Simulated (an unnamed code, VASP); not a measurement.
**Two plane-wave programs on InSb**

The input INCAR:

```
SYSTEM = InSb
PREC = Accurate
ENCUT = 520
EDIFF = 1E-6
ISMEAR = 0
SIGMA = 0.15
LREAL = .FALSE.
LASPH = .TRUE.
NELM = 100
ALGO = Normal
ISIF = 2
LWAVE = .FALSE.
LCHARG = .FALSE.
GGA = PE
IVDW = 12
NBANDS = 16
```

File KPOINTS:

```
Automatic mesh
0
G
  14 14 14
  0 0 0
```

POSCAR

```
InSb
1.0
    3.8220135653      0.2388758478      0.2388758478
    0.2388758478      3.8220135653      0.2388758478
    0.2388758478      0.2388758478      3.8220135653
In Sb
1 1
Direct
    0.0000000000      0.0000000000      0.0000000000
    0.5000000000      0.5000000000      0.5000000000
```

Input for the unnamed code:

```yaml
crystal:
  lattice:
    - [3.8220135653, 0.2388758478, 0.2388758478]
    - [0.2388758478, 3.8220135653, 0.2388758478]
    - [0.2388758478, 0.2388758478, 3.8220135653]
  atoms:
    - { symbol: In, position: [0.0, 0.0, 0.0] }
    - { symbol: Sb, position: [0.5, 0.5, 0.5] }
basis:
  ecutwfc: 420
kpoints:
  mp_grid: { grid: [14, 14, 14] }
hamiltonian:
  xc: pbe
  dispersion: d3bj
scf:
  occupations: { method: gaussian, width: 0.15 }
output:
  forces: true
  stress: true
  eigenvalues: true
```

Alike in both runs: task single point; functional PBE; dispersion D3(BJ); k mesh 14 × 14 × 14; occupations gaussian, width 0.15 eV; no spin polarisation.

|  | VASP | unnamed code |
| --- | --- | --- |
| version | VASP 6.6.1 | unnamed code |
| potentials or method | VASP PAW PBE potentials, release 64 (In_d, Sb) | scalar-relativistic, plane waves, PAW |
| plane-wave cutoff (eV) | 520 | 420 |
| valence electrons in the cell | 18 | 28 |

The unnamed code gave:

- gap on the k mesh at the Fermi level (eV): none
- pressure (GPa): -1.5
- traceless stress, the component that is largest in VASP (GPa): -0.61

Which values does VASP return?

gap on the k mesh at the Fermi level (eV): none; pressure (GPa): -1.6; traceless stress, the component that is largest in VASP (GPa): -0.61.

A gap of «none» marks a metal or a gap that the smearing closes. VASP's potentials hold 18 valence electrons a cell and the unnamed code's 28, so a difference there can come from the potentials and not from the codes.

Spin-orbit coupling is off throughout.

Cost of the runs:

|  | unnamed code | VASP |
| --- | --- | --- |
| wall time | 17 s | not given |
| run on | 1 thread | 1 core |
| processor | Intel Xeon at 2.7 GHz | Intel Xeon Platinum 8559C (Emerald Rapids) |
| launch command | `dft run input.yaml --threads 1 --pin off --max-ram 2560MiB --backend cpu --events-out ev --progress --plain --runs-dir out` | `mpirun -np 1 vasp_std > vasp.out` |

Each run was timed once on a host shared with other jobs, which can slow it. A time includes anything else that the run computed. The unnamed code was a development build.
